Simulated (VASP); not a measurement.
# Ru (P6_3/mmc) in VASP: single point with PBEsol

Aim: the single point of Ru with PBEsol.

All numbers are computed with VASP 6.6.1; they aren't measurements. Logs are shortened: lines on timing, memory, paths and dates and some standing lists are left out, and cuts for length are marked.

## 1. The cell of the first run

It takes space group P6_3/mmc (No. 194, hexagonal). Conventional cell: a = 2.690 Å, b = 2.690 Å, c = 4.252 Å, α = 90.00°, β = 90.00°, γ = 120.00°. Within 3.5 Å of Ru (site symmetry -6m2) lie 12 Ru at 2.63 to 2.69 Å.

## 2. Single point, PBEsol

INCAR

```
ALGO = Normal
EDIFF = 1E-6
ENCUT = 500
GGA = PS
GGA_COMPAT = F
ISIF = 2
ISMEAR = 0
LASPH = T
LCHARG = F
LREAL = F
LWAVE = F
NBANDS = 21
NELM = 120
PREC = Accurate
SIGMA = 0.1
```

KPOINTS

```
k-points
0
Gamma
  18 18 10
```

POSCAR

```
Ru
1.0
    2.6895841520      0.0000000000      0.0000000000
   -1.3447920760      2.3292482013      0.0000000000
    0.0000000000      0.0000000000      4.2523530877
Ru
2
Direct
    0.3333333333      0.6666666667      0.2500000000
    0.6666666667      0.3333333333      0.7500000000
```

Potentials or basis: VASP PAW PBE potentials, release 64 (Ru_pv).

Run with:

```bash
$ cat potpaw_PBE.64/Ru_pv/POTCAR > POTCAR
$ mpirun -np 1 vasp_std > vasp.out
```

OUTCAR:

```text
EDIFF = 1E-6
   ENCUT = 500
   GGA = PS
   ISIF = 2
   ISMEAR = 0
   LASPH = T
   LREAL = F
   NELM = 120
   PREC = Accurate

 ion  position               nearest neighbor table
   1  0.333  0.667  0.250-   2 2.63   2 2.63   2 2.63   2 2.63   2 2.63   2 2.63
   2  0.667  0.333  0.750-   1 2.63   1 2.63   1 2.63   1 2.63   1 2.63   1 2.63

  LATTYP: Found a hexagonal cell.
 ALAT       =     2.6895841520
 C/A-ratio  =     1.5810448186

  Lattice vectors:

 A1 = (   2.6895841520,   0.0000000000,   0.0000000000)
 A2 = (  -1.3447920760,   2.3292482013,   0.0000000000)
 A3 = (   0.0000000000,   0.0000000000,   4.2523530877)

Analysis of symmetry for initial positions (statically):
=====================================================================
 Subroutine PRICEL returns:
 Original cell was already a primitive cell.

 Routine SETGRP: Setting up the symmetry group for a
 hexagonal supercell.

 Subroutine GETGRP returns: Found 24 space group operations
 (whereof 12 operations were pure point group operations)
 out of a pool of 24 trial point group operations.

The static configuration has the point symmetry D_3d.
 The point group associated with its full space group is D_6h.

Analysis of symmetry for dynamics (positions and initial velocities):
=====================================================================
 Subroutine PRICEL returns:
 Original cell was already a primitive cell.

 Routine SETGRP: Setting up the symmetry group for a
 hexagonal supercell.

 Subroutine GETGRP returns: Found 24 space group operations
 (whereof 12 operations were pure point group operations)
 out of a pool of 24 trial point group operations.

The dynamic configuration has the point symmetry D_3d.
 The point group associated with its full space group is D_6h.

 Subroutine INISYM returns: Found 24 space group operations
 (whereof 12 operations are pure point group operations),
 and found     1 'primitive' translations

----------------------------------------------------------------------------------------

                                     Primitive cell

  volume of cell :      26.6398

  direct lattice vectors                    reciprocal lattice vectors
     2.689584152  0.000000000  0.000000000     0.371804689  0.214661537  0.000000000
    -1.344792076  2.329248201  0.000000000     0.000000000  0.429323075  0.000000000
     0.000000000  0.000000000  4.252353088     0.000000000  0.000000000  0.235163915

  length of vectors
     2.689584152  2.689584152  4.252353088     0.429323075  0.429323075  0.235163915

  position of ions in fractional coordinates (direct lattice)
     0.333333333  0.666666667  0.250000000
     0.666666667  0.333333333  0.750000000

  ion indices of the primitive-cell ions
   primitive index   ion index
                 1           1
                 2           2

----------------------------------------------------------------------------------------

 KPOINTS: k-points

Automatic generation of k-mesh.
 Grid dimensions read from file:
 generate k-points for:   18   18   10

 Generating k-lattice:

  Cartesian coordinates                     Fractional coordinates (reciprocal lattice)
     0.020655816  0.011925641  0.000000000     0.055555556  0.000000000  0.000000000
     0.000000000  0.023851282  0.000000000     0.000000000  0.055555556  0.000000000
     0.000000000  0.000000000  0.023516391     0.000000000  0.000000000  0.100000000

  Length of vectors
     0.023851282  0.023851282  0.023516391

  Shift w.r.t. Gamma in fractional coordinates (k-lattice)
     0.000000000  0.000000000  0.000000000

 Subroutine IBZKPT returns following result:
 ===========================================

 Found    222 irreducible k-points:

 Following reciprocal coordinates:
            Coordinates               Weight
  0.000000  0.000000  0.000000      1.000000
  0.055556 -0.000000  0.000000      6.000000
  0.111111 -0.000000  0.000000      6.000000
  0.166667  0.000000  0.000000      6.000000
  0.222222  0.000000  0.000000      6.000000
  0.277778  0.000000  0.000000      6.000000
[... 16 lines left out ...]
  0.333333  0.111111  0.000000     12.000000
  0.388889  0.111111  0.000000     12.000000
 [... further k-points ...]
   k-points           NKPTS =    222   k-points in BZ     NKDIM =    222   number of bands    NBANDS=     21
   number of dos      NEDOS =    301   number of ions     NIONS =      2
   total plane-waves  NPLWV =  12800
   dimension x,y,z NGX =    20 NGY =   20 NGZ =   32
   dimension x,y,z NGXF=    40 NGYF=   40 NGZF=   64
   ions per type =               2
   NGX,Y,Z   is equivalent  to a cutoff of  12.36, 12.36, 12.51 a.u.
   NGXF,Y,Z  is equivalent  to a cutoff of  24.72, 24.72, 25.02 a.u.
 SYSTEM =  unknown system
   PREC   = accura    normal or accurate (medium, high low for compatibility)
   ISTART =      0    job   : 0-new  1-cont  2-samecut
   ICHARG =      2    charge: 1-file 2-atom 10-const
   ISPIN  =      1    spin polarized calculation?
   LNONCOLLINEAR =      F non collinear calculations
   LSORBIT =      F    spin-orbit coupling
   LASPH  =      T    aspherical Exc in radial PAW
   ENCUT  =  500.0 eV  36.75 Ry    6.06 a.u.   4.90  4.90  7.75*2*pi/ulx,y,z
   NELM   =    120;   NELMIN=  2; NELMDL= -5     # of ELM steps
   EDIFF  = 0.1E-05   stopping-criterion for ELM
   LREAL  =      F    real-space projection
   EDIFFG = 0.1E-04   stopping-criterion for IOM
   NSW    =      0    number of steps for IOM
   IBRION =     -1    ionic relax: 0-MD 1-quasi-New 2-CG
   NFREE  =      0    steps in history (QN), initial steepest desc. (CG)
   ISIF   =      2    stress and relaxation
   ISYM   =      2    0-nonsym 1-usesym 2-fastsym
   POTIM  = 0.5000    time-step for ionic-motion
   TEBEG  =    0.0;   TEEND  =   0.0 temperature during run
   PSTRESS=    0.0 pullay stress
   NELECT =      28.0000    total number of electrons
   NUPDOWN=      -1.0000    fix difference up-down
   EMIN   =  10.00;   EMAX   =-10.00  energy-range for DOS
   EFERMI =   0.00;   METHOD = LEGACY
   ISMEAR =     0;   SIGMA  =   0.10  broadening in eV -4-tet -1-fermi 0-gaus
   EFERMI_NEDOS =   21; number of points for ismear=-14 and -15
   IALGO  =     38    algorithm
   IMIX   =      4    mixing-type and parameters
     AMIX     =   0.40;   BMIX     =  1.00
     AMIX_MAG =   1.60;   BMIX_MAG =  1.00
  volume/ion in A,a.u.               =      13.32        89.89
  Fermi-wavevector in a.u.,A,eV,Ry     =   1.664501  3.145451 37.695813  2.770564
  Thomas-Fermi vector in A             =   2.751034
   LORBIT       =      0    0 simple, 1 ext, 2 COOP (PROOUT), +10 PAW based schemes
   GGA     = PS    functional components
   LHFCALC =     F    Hartree Fock is set to
   AEXX    =    0.0000 exact exchange contribution
   IVDW    =     0    specifies the selected vdW correction
   LEPSILON=     F    determine dielectric tensor
   LRPA    =     F    only Hartree local field effects (RPA)
 non-spin polarized calculation
 Gauss-broadening in eV      SIGMA  =   0.10
  energy-cutoff  :      500.00
  volume of cell :       26.64
 maximum number of plane-waves:       699
 NGX is ok and might be reduce to    20

 number of electron      27.9999997 magnetization

 Free energy of the ion-electron system (eV)
  ---------------------------------------------------
  ext. energy  EPLUGINS =         0.00000000
  ---------------------------------------------------
  free energy    TOTEN  =       -20.34497093 eV

  energy without entropy =      -20.33611798  energy(sigma->0) =      -20.34054445

 E-fermi :  13.0451     XC(G=0): -14.3991

 val. band max:       13.0451373652   @ k =   0.1667   0.1111   0.3000
 cond. band min:      13.0469502574   @ k =   0.4444   0.1111   0.5000
 fundamental gap:      0.0018128922
 Fermi energy:        13.0451496779

 k-point     1 :       0.0000    0.0000    0.0000
  band No.  band energies     occupation
      1     -30.6251      2.00000
      2     -29.6239      2.00000
      3     -29.6239      2.00000
      4     -29.4416      2.00000
      5     -29.4416      2.00000
      6     -29.3978      2.00000
[... 13 lines left out ...]
     20      23.3128      0.00000
     21      23.6186      0.00000

 k-point     2 :       0.0556   -0.0000    0.0000
  band No.  band energies     occupation
      1     -30.6138      2.00000
      2     -29.6481      2.00000
      3     -29.6321      2.00000
      4     -29.4669      2.00000
      5     -29.4448      2.00000
      6     -29.4031      2.00000
[... 13 lines left out ...]
     20      23.3128      0.00000
     21      23.6032      0.00000

 k-point     3 :       0.1111   -0.0000    0.0000
  band No.  band energies     occupation
      1     -30.5806      2.00000
      2     -29.7177      2.00000
      3     -29.6553      2.00000
      4     -29.5390      2.00000
      5     -29.4545      2.00000
      6     -29.4188      2.00000
[... 13 lines left out ...]
     20      23.3128      0.00000
     21      23.5539      0.00000

 k-point     4 :       0.1667    0.0000    0.0000
  band No.  band energies     occupation
      1     -30.5274      2.00000
      2     -29.8244      2.00000
      3     -29.6899      2.00000
      4     -29.6474      2.00000
      5     -29.4701      2.00000
      6     -29.4451      2.00000
[... 13 lines left out ...]
     20      23.3127      0.00000
     21      23.4750      0.00000

 k-point     5 :       0.2222    0.0000    0.0000
  band No.  band energies     occupation
      1     -30.4575      2.00000
      2     -29.9553      2.00000
      3     -29.7772      2.00000
      4     -29.7311      2.00000
      5     -29.4902      2.00000
      6     -29.4819      2.00000
[... 13 lines left out ...]
     20      23.3126      0.00000
     21      23.3990      0.00000

 k-point     6 :       0.2778    0.0000    0.0000
  band No.  band energies     occupation
      1     -30.3757      2.00000
      2     -30.0944      2.00000
      3     -29.9115      2.00000
      4     -29.7738      2.00000
      5     -29.5285      2.00000
      6     -29.5126      2.00000
[... 13 lines left out ...]
     20      23.3123      0.00000
     21      23.3555      0.00000

 k-point     7 :       0.3333    0.0000    0.0000
  band No.  band energies     occupation
      1     -30.2880      2.00000
      2     -30.2249      2.00000
      3     -30.0346      2.00000
      4     -29.8129      2.00000
      5     -29.5829      2.00000
      6     -29.5342      2.00000
[... 13 lines left out ...]
     20      23.3111      0.00000
     21      23.3231      0.00000
[... 291 lines left out ...]
      1     -30.4287      2.00000
      2     -29.9634      2.00000
      3     -29.8869      2.00000
      4     -29.7001      2.00000
      5     -29.5294      2.00000
      6     -29.4978      2.00000
[... 13 lines left out ...]
     20      23.3125      0.00000
     21      23.3954      0.00000

 k-point    21 :       0.2222    0.1111    0.0000
  band No.  band energies     occupation
      1     -30.3488      2.00000
      2     -30.0887      2.00000
      3     -29.9826      2.00000
      4     -29.7657      2.00000
      5     -29.5606      2.00000
      6     -29.5445      2.00000
[... 13 lines left out ...]
     20      23.3122      0.00000
     21      23.3707      0.00000

 k-point    22 :       0.2778    0.1111    0.0000
  band No.  band energies     occupation
      1     -30.2627      2.00000
      2     -30.2104      2.00000
      3     -30.0664      2.00000
      4     -29.8282      2.00000
      5     -29.5993      2.00000
      6     -29.5888      2.00000
[... 13 lines left out ...]
     20      23.3110      0.00000
     21      23.3372      0.00000

 k-point    23 :       0.3333    0.1111    0.0000
  band No.  band energies     occupation
      1     -30.3097      2.00000
      2     -30.1786      2.00000
      3     -30.1334      2.00000
      4     -29.8785      2.00000
      5     -29.6577      2.00000
      6     -29.6114      2.00000
[... 13 lines left out ...]
     20      23.3119      0.00000
     21      24.0111      0.00000

 k-point    24 :       0.3889    0.1111    0.0000
  band No.  band energies     occupation
      1     -30.3742      2.00000
      2     -30.1770      2.00000
      3     -30.1104      2.00000
      4     -29.9108      2.00000
      5     -29.7091      2.00000
      6     -29.6260      2.00000
[... 13 lines left out ...]
     20      23.3105      0.00000
     21      24.3441      0.00000

 [... further k-points ...]
[... 5 lines left out ...]
  --------------------------------------------------------------------------------------
  -------------------------------------------------------------------------------------
  Total       -0.0038069     -0.0038069     -0.0064900      0.0000000      0.0000000      0.0000000
  in kB       -0.2289532     -0.2289532     -0.3903264      0.0000000      0.0000000      0.0000000
  external PRESSURE =      -0.2827442 kB  Pullay stress =       0.0000000 kB

 VOLUME and BASIS-vectors are now :
 -----------------------------------------------------------------------------
  energy-cutoff  :      500.00
  volume of cell :       26.64
      direct lattice vectors                 reciprocal lattice vectors
     2.689584152  0.000000000  0.000000000     0.371804689  0.214661537  0.000000000
    -1.344792076  2.329248201  0.000000000     0.000000000  0.429323075  0.000000000
     0.000000000  0.000000000  4.252353088     0.000000000  0.000000000  0.235163915

 POSITION                                       TOTAL-FORCE (eV/Angst)
 -----------------------------------------------------------------------------------
     -0.00000      1.55283      1.06309        -0.000000      0.000000      0.000000
      1.34479      0.77642      3.18926         0.000000      0.000000      0.000000
 -----------------------------------------------------------------------------------
    total drift:                               -0.000000      0.000000     -0.000000

  FREE ENERGIE OF THE ION-ELECTRON SYSTEM (eV)
  ---------------------------------------------------
  free  energy   TOTEN  =       -20.3449709256 eV

  energy  without entropy=      -20.3361179792  energy(sigma->0) =      -20.34054445
```

Run time: 93 s. Hardware: 1 thread of Intel Xeon 8481C, shared host; peak memory 0.2 GiB.

Results:

```yaml
Free_energy: -20.3450 eV
Pressure: 0.0 GPa
Band_gap_on_the_k_mesh: zero (bands 14 and 15 overlap by 3.22 eV)
```

Levels at points of the mesh, in eV from the Fermi level:
```
           k point  band 12  band 13  band 14  band 15  band 16  band 17
(0.00, 0.00, 0.00)    -1.97    -1.97    -1.43    -1.43     1.24     1.24
(0.50, 0.00, 0.00)    -1.86    -1.56     1.49     1.93     2.01     4.17
(0.00, 0.00, 0.50)    -2.85    -2.79    -2.79     0.58     0.58     0.58
(0.50, 0.00, 0.50)    -1.09     0.45     0.45     1.76     1.76     3.45
```

Caveat: the PAW data sets were made with another functional, which shifts forces and pressure a little.
